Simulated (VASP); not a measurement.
# Mg2CdO3 (P4mm) in VASP: relaxation of cell and atoms with PBE

Aim: the relaxation of cell and atoms of Mg2CdO3 with PBE.

Everything below comes from runs of VASP 6.6.1. Logs are shortened: lines on timing, memory, paths and dates and some standing lists are left out, and cuts for length are marked.

## Step 1: The cell of the first run

It takes space group P4mm (No. 99, tetragonal). Conventional cell: a = 4.219 Å, b = 4.219 Å, c = 4.636 Å, α = 90.00°, β = 90.00°, γ = 90.00°. Mg (site symmetry 2mm) has 3 O at 1.77 to 2.11 Å within 2.3 Å. Within 2.3 Å of Cd (site symmetry 4mm) lie 1 O at 1.74 Å. O (site symmetry 4mm) has 1 Cd at 1.74 Å and 4 Mg at 2.11 Å within 2.3 Å. O (site symmetry 2mm) has 1 Mg at 1.77 Å within 2.3 Å.

The cell was generated, and may not be a known phase.

## Step 2: Relaxation of cell and atoms, PBE

Input file INCAR:

```
PREC     = Accurate       # precision mode
ENCUT    = 600            # plane-wave cutoff, eV
EDIFF    = 1E-7           # SCF threshold, eV
ISMEAR   = 0              # smearing method
SIGMA    = 0.15           # smearing width, eV
LREAL    = F              # projectors in reciprocal space
LASPH    = T              # aspherical terms in the spheres
NELM     = 120            # most SCF steps
ALGO     = Normal         # electronic algorithm
ISIF     = 3              # what is computed and relaxed
LWAVE    = F              # write WAVECAR
LCHARG   = F              # write CHGCAR
GGA      = PE             # functional
IBRION   = 2              # ionic algorithm
NSW      = 36             # ionic steps
EDIFFG   = -0.08          # ionic threshold
GGA_COMPAT= F            
NELMIN   = 4
```

Input file KPOINTS:

```
regular mesh
0
Gamma
  3 3 3
```

Input file POSCAR:

```
Mg2CdO3
1.0
    4.2186680900      0.0000000000      0.0000000000
    0.0000000000      4.2186680900      0.0000000000
    0.0000000000      0.0000000000      4.6360661800
Mg Cd O
2 1 3
Direct
    0.5000000000      0.0000000000      0.4316214500
    0.0000000000      0.5000000000      0.4316214500
    0.0000000000      0.0000000000      0.0739921500
    0.0000000000      0.0000000000      0.4483800500
    0.5000000000      0.0000000000      0.8125266400
    0.0000000000      0.5000000000      0.8125266400
```

Potentials or basis: VASP PAW PBE potentials, release 64 (Mg, Cd, O).

The run is started by

```sh
cat potpaw_PBE.64/Mg/POTCAR potpaw_PBE.64/Cd/POTCAR potpaw_PBE.64/O/POTCAR > POTCAR
mpirun -np 1 vasp_std > vasp.out
```

OUTCAR:

```text
PREC = Accurate
   ENCUT = 600
   EDIFF = 1E-7
   ISMEAR = 0
   LREAL = F
   LASPH = T
   NELM = 120
   ISIF = 3
   GGA = PE
   IBRION = 2
   NSW = 36
   EDIFFG = -0.08
   NELMIN = 4

 ion  position               nearest neighbor table
   1  0.500  0.000  0.432-   5 1.77   4 2.11   4 2.11   3 2.68   3 2.68   2 2.98   2 2.98   2 2.98
                             2 2.98   3 3.65   3 3.65
   2  0.000  0.500  0.432-   6 1.77   4 2.11   4 2.11   3 2.68   3 2.68   1 2.98   1 2.98   1 2.98
                             1 2.98   3 3.65   3 3.65
   3  0.000  0.000  0.074-   4 1.74   5 2.43   6 2.43   6 2.43   5 2.43   2 2.68   2 2.68   1 2.68
                             1 2.68   2 3.65   1 3.65   2 3.65   1 3.65
   4  0.000  0.000  0.448-   3 1.74   2 2.11   1 2.11   2 2.11   1 2.11
   5  0.500  0.000  0.813-   1 1.77   3 2.43   3 2.43
   6  0.000  0.500  0.813-   2 1.77   3 2.43   3 2.43

  LATTYP: Found a simple tetragonal cell.
 ALAT       =     4.2186680900
 C/A-ratio  =     1.0989407275

  Lattice vectors:

 A1 = (   4.2186680900,   0.0000000000,   0.0000000000)
 A2 = (   0.0000000000,   4.2186680900,   0.0000000000)
 A3 = (   0.0000000000,   0.0000000000,   4.6360661800)

Analysis of symmetry for initial positions (statically):
=====================================================================
 Subroutine PRICEL returns:
 Original cell was already a primitive cell.

 Routine SETGRP: Setting up the symmetry group for a
 simple tetragonal supercell.

 Subroutine GETGRP returns: Found  8 space group operations
 (whereof  8 operations were pure point group operations)
 out of a pool of 16 trial point group operations.

The static configuration has the point symmetry C_4v.

Analysis of symmetry for dynamics (positions and initial velocities):
=====================================================================
 Subroutine PRICEL returns:
 Original cell was already a primitive cell.

 Routine SETGRP: Setting up the symmetry group for a
 simple tetragonal supercell.

 Subroutine GETGRP returns: Found  8 space group operations
 (whereof  8 operations were pure point group operations)
 out of a pool of 16 trial point group operations.

The dynamic configuration has the point symmetry C_4v.

 Subroutine INISYM returns: Found  8 space group operations
 (whereof  8 operations are pure point group operations),
 and found     1 'primitive' translations

----------------------------------------------------------------------------------------

                                     Primitive cell

  volume of cell :      82.5088

  direct lattice vectors                    reciprocal lattice vectors
     4.218668090  0.000000000  0.000000000     0.237041639  0.000000000  0.000000000
     0.000000000  4.218668090  0.000000000     0.000000000  0.237041639  0.000000000
     0.000000000  0.000000000  4.636066180     0.000000000  0.000000000  0.215700113

  length of vectors
     4.218668090  4.218668090  4.636066180     0.237041639  0.237041639  0.215700113

  position of ions in fractional coordinates (direct lattice)
     0.500000000  0.000000000  0.431621450
     0.000000000  0.500000000  0.431621450
     0.000000000  0.000000000  0.073992150
     0.000000000  0.000000000  0.448380050
     0.500000000  0.000000000  0.812526640
     0.000000000  0.500000000  0.812526640

  ion indices of the primitive-cell ions
   primitive index   ion index
                 1           1
                 2           2
                 3           3
                 4           4
                 5           5
                 6           6

----------------------------------------------------------------------------------------

 KPOINTS: regular mesh

Automatic generation of k-mesh.
 Grid dimensions read from file:
 generate k-points for:    3    3    3

 Generating k-lattice:

  Cartesian coordinates                     Fractional coordinates (reciprocal lattice)
     0.079013880  0.000000000  0.000000000     0.333333333  0.000000000  0.000000000
     0.000000000  0.079013880  0.000000000     0.000000000  0.333333333  0.000000000
     0.000000000  0.000000000  0.071900038     0.000000000  0.000000000  0.333333333

  Length of vectors
     0.079013880  0.079013880  0.071900038

  Shift w.r.t. Gamma in fractional coordinates (k-lattice)
     0.000000000  0.000000000  0.000000000

 Subroutine IBZKPT returns following result:
 ===========================================

 Found      6 irreducible k-points:

 Following reciprocal coordinates:
            Coordinates               Weight
  0.000000  0.000000  0.000000      1.000000
  0.333333  0.000000  0.000000      4.000000
  0.333333  0.333333  0.000000      4.000000
  0.000000  0.000000  0.333333      2.000000
  0.333333  0.000000  0.333333      8.000000
  0.333333  0.333333  0.333333      8.000000
   k-points           NKPTS =      6   k-points in BZ     NKDIM =      6   number of bands    NBANDS=     21
   number of dos      NEDOS =    301   number of ions     NIONS =      6
   total plane-waves  NPLWV =  51840
   dimension x,y,z NGX =    36 NGY =   36 NGZ =   40
   dimension x,y,z NGXF=    72 NGYF=   72 NGZF=   80
   ions per type =               2   1   3
   NGX,Y,Z   is equivalent  to a cutoff of  14.19, 14.19, 14.34 a.u.
   NGXF,Y,Z  is equivalent  to a cutoff of  28.37, 28.37, 28.69 a.u.
 SYSTEM =  unknown system
   PREC   = accura    normal or accurate (medium, high low for compatibility)
   ISTART =      0    job   : 0-new  1-cont  2-samecut
   ICHARG =      2    charge: 1-file 2-atom 10-const
   ISPIN  =      1    spin polarized calculation?
   LNONCOLLINEAR =      F non collinear calculations
   LSORBIT =      F    spin-orbit coupling
   LASPH  =      T    aspherical Exc in radial PAW
   ENCUT  =  600.0 eV  44.10 Ry    6.64 a.u.   8.43  8.43  9.26*2*pi/ulx,y,z
   NELM   =    120;   NELMIN=  4; NELMDL= -5     # of ELM steps
   EDIFF  = 0.1E-06   stopping-criterion for ELM
   LREAL  =      F    real-space projection
   EDIFFG = -.8E-01   stopping-criterion for IOM
   NSW    =     36    number of steps for IOM
   IBRION =      2    ionic relax: 0-MD 1-quasi-New 2-CG
   NFREE  =      1    steps in history (QN), initial steepest desc. (CG)
   ISIF   =      3    stress and relaxation
   ISYM   =      2    0-nonsym 1-usesym 2-fastsym
   POTIM  = 0.5000    time-step for ionic-motion
   TEBEG  =    0.0;   TEEND  =   0.0 temperature during run
   PSTRESS=    0.0 pullay stress
   NELECT =      34.0000    total number of electrons
   NUPDOWN=      -1.0000    fix difference up-down
   EMIN   =  10.00;   EMAX   =-10.00  energy-range for DOS
   EFERMI =   0.00;   METHOD = LEGACY
   ISMEAR =     0;   SIGMA  =   0.15  broadening in eV -4-tet -1-fermi 0-gaus
   EFERMI_NEDOS =   21; number of points for ismear=-14 and -15
   IALGO  =     38    algorithm
   IMIX   =      4    mixing-type and parameters
     AMIX     =   0.40;   BMIX     =  1.00
     AMIX_MAG =   1.60;   BMIX_MAG =  1.00
  volume/ion in A,a.u.               =      13.75        92.80
  Fermi-wavevector in a.u.,A,eV,Ry     =   1.218244  2.302148 20.192664  1.484119
  Thomas-Fermi vector in A             =   2.353537
   LORBIT       =      0    0 simple, 1 ext, 2 COOP (PROOUT), +10 PAW based schemes
   GGA     = PE    functional components
   LHFCALC =     F    Hartree Fock is set to
   AEXX    =    0.0000 exact exchange contribution
   IVDW    =     0    specifies the selected vdW correction
   LEPSILON=     F    determine dielectric tensor
   LRPA    =     F    only Hartree local field effects (RPA)
 conjugate gradient relaxation of ions
 non-spin polarized calculation
 Gauss-broadening in eV      SIGMA  =   0.15
  energy-cutoff  :      600.00
  volume of cell :       82.51
 maximum number of plane-waves:      2774
 NGX is ok and might be reduce to    36

--------------------------------------- Ionic step        1  -------------------------------------------

 number of electron      34.0000016 magnetization

 Free energy of the ion-electron system (eV)
  ---------------------------------------------------
  ext. energy  EPLUGINS =         0.00000000
  ---------------------------------------------------
  free energy    TOTEN  =       -21.22048863 eV

  energy without entropy =      -21.19087059  energy(sigma->0) =      -21.20567961

------------------------ aborting loop because EDIFF is reached ----------------------------------------

  FORCE on cell =-STRESS in cart. coord.  units (eV):
  Direction    XX          YY          ZZ          XY          YZ          ZX
  --------------------------------------------------------------------------------------
  -------------------------------------------------------------------------------------
  Total        5.5929720      5.5929720     23.4514848      0.0000000      0.0000000      0.0000000
  in kB      108.6057673    108.6057673    455.3869543      0.0000000      0.0000000      0.0000000
  external PRESSURE =     224.1994963 kB  Pullay stress =       0.0000000 kB
[... 101 lines left out ...]
  FREE ENERGIE OF THE ION-ELECTRON SYSTEM (eV)
  ---------------------------------------------------
  free  energy   TOTEN  =       -24.2891808138 eV

  energy  without entropy=      -24.2470696506  energy(sigma->0) =      -24.26812523

[... ionic steps 4 to 25 ...]

--------------------------------------- Ionic step       26  -------------------------------------------

 number of electron      33.9999990 magnetization

------------------------ aborting loop because EDIFF is reached ----------------------------------------

  FORCE on cell =-STRESS in cart. coord.  units (eV):
  Direction    XX          YY          ZZ          XY          YZ          ZX
  --------------------------------------------------------------------------------------
  -------------------------------------------------------------------------------------
  Total        0.1411952      0.1411952     -0.9211291      0.0000000      0.0000000      0.0000000
  in kB        2.4201628      2.4201628    -15.7886582      0.0000000      0.0000000      0.0000000
  external PRESSURE =      -3.6494442 kB  Pullay stress =       0.0000000 kB
[... 65 lines left out ...]
  energy  without entropy=      -27.1778022894  energy(sigma->0) =      -27.18517766

--------------------------------------- Ionic step       28  -------------------------------------------

 number of electron      33.9999982 magnetization

 Free energy of the ion-electron system (eV)
  ---------------------------------------------------
  ext. energy  EPLUGINS =         0.00000000
  ---------------------------------------------------
  free energy    TOTEN  =       -27.20024123 eV

  energy without entropy =      -27.18582329  energy(sigma->0) =      -27.19303226

 E-fermi :   1.3407     XC(G=0):  -9.1190

 val. band max:        1.2084714871   @ k =   0.3333   0.3333   0.3333
 cond. band min:       2.6379018518   @ k =   0.3333   0.0000   0.0000
 fundamental gap:      1.4294303647
 Fermi energy:         1.3407179275

 k-point     1 :       0.0000    0.0000    0.0000
  band No.  band energies     occupation
      1     -17.0133      2.00000
      2     -15.0484      2.00000
      3     -14.8557      2.00000
      4      -5.2357      2.00000
      5      -5.2357      2.00000
      6      -5.0607      2.00000
[... 166 lines left out ...]
  FREE ENERGIE OF THE ION-ELECTRON SYSTEM (eV)
  ---------------------------------------------------
  free  energy   TOTEN  =       -27.2002412254 eV

  energy  without entropy=      -27.1858232865  energy(sigma->0) =      -27.19303226

 reached required accuracy - stopping structural energy minimisation
```

It took 8.4 min on 1 thread of Intel Xeon (Emerald Rapids), shared host; peak memory 0.23 GiB.

Results:

```yaml
Free_energy: -27.2002 eV
Relaxed_volume: 15.69 Å³/atom
Relaxed_cell: a = 4.820 Å, b = 4.820 Å, c = 4.051 Å, α = 90.00°, β = 90.00°, γ = 90.00°
Space_group_after_relaxing_to_0.1_Å: P4/mmm (No. 123)
Energy_gained_by_relaxing: 996.6 meV/atom
Ionic_steps: 28
Pressure_after_relaxing: -0.1 GPa
Largest_force_after_relaxing: 0.055 eV/Å
Band_gap_on_the_k_mesh: zero (bands 17 and 18 overlap by 0.20 eV)
```

Forces on the atoms (eV/Å):
```
Mg   0.000  0.000 -0.025
Mg   0.000  0.000 -0.025
Cd   0.000  0.000  0.055
O    0.000  0.000  0.033
O    0.000  0.000 -0.019
O    0.000  0.000 -0.019
```

The path:
```
step  energy change (eV)  largest force (eV/Å)  pressure (GPa)  volume (Å³)
   1              0.0000               17.0661           22.42        82.51
   2             -0.7561                8.2211           -3.06       107.09
   3             -3.0687                3.4638           -3.19        92.42
   4             -3.1046                3.3828           -2.83        91.80
   5             -3.1605                2.8233           -0.38        88.93
   6             -3.1671                3.0082           -1.13        89.65
   7             -4.1288                2.2834            0.59        89.68
   8             -4.7004                2.8208            6.30        89.35
   9             -5.0929                1.6996            1.19        91.90
  10             -5.1949                1.2043           -3.15        94.75
  11             -5.1980                1.1997           -2.63        94.36
  12             -5.3541                1.1893           -2.00        93.28
  13             -5.6899                2.1165            1.75        89.95
  14             -3.8231               11.7593           27.85        83.01
  15             -5.6783                2.0622            2.73        89.56
  16             -5.4805                5.1497           10.88        86.33
  17             -5.6920                2.4508            3.94        88.93
  18             -5.8009                1.9319            3.86        89.04
  19             -5.8813                0.4963            5.28        89.31
  20             -5.8957                0.8419            4.55        89.23
  21             -5.8964                0.7367            4.66        89.25
  22             -5.9351                0.3850            2.70        90.55
  23             -5.9526                0.5844            0.21        92.41
  24             -5.9527                0.5620            0.37        92.29
  25             -5.9596                0.3180            0.14        92.63
  26             -5.9666                0.6097           -0.36        93.47
  27             -5.9721                0.4698           -0.31        93.64
  28             -5.9798                0.0546           -0.10        94.13
```

Final structure:
```
Mg Cd O
1.0
     4.82004    0.00000    0.00000
     0.00000    4.82004    0.00000
     0.00000    0.00000    4.05144
Mg Cd O
2 1 3
Direct
  0.50000 0.00000 0.41934
  0.00000 0.50000 0.41934
  0.00000 0.00000 0.91669
  0.00000 0.00000 0.41675
  0.50000 0.00000 0.91927
  0.00000 0.50000 0.91927
```

Levels at points of the mesh, in eV from the Fermi level:
| k point | band 15 | band 16 | band 17 | band 18 | band 19 | band 20 |
| --- | --- | --- | --- | --- | --- | --- |
| (0.00, 0.00, 0.00) | -1.66 | -1.00 | -1.00 | -0.34 | 4.00 | 6.33 |

Caveat: the k points lie up to 0.52 Å⁻¹ apart in the final cell; semilocal functionals underestimate gaps, and a narrow one can read as zero; the relaxation stopped at a loose force limit of 0.08 eV/Å, so its end isn't a converged minimum.

The gap in the log of VASP goes by the Fermi energy; the results here count the filled bands.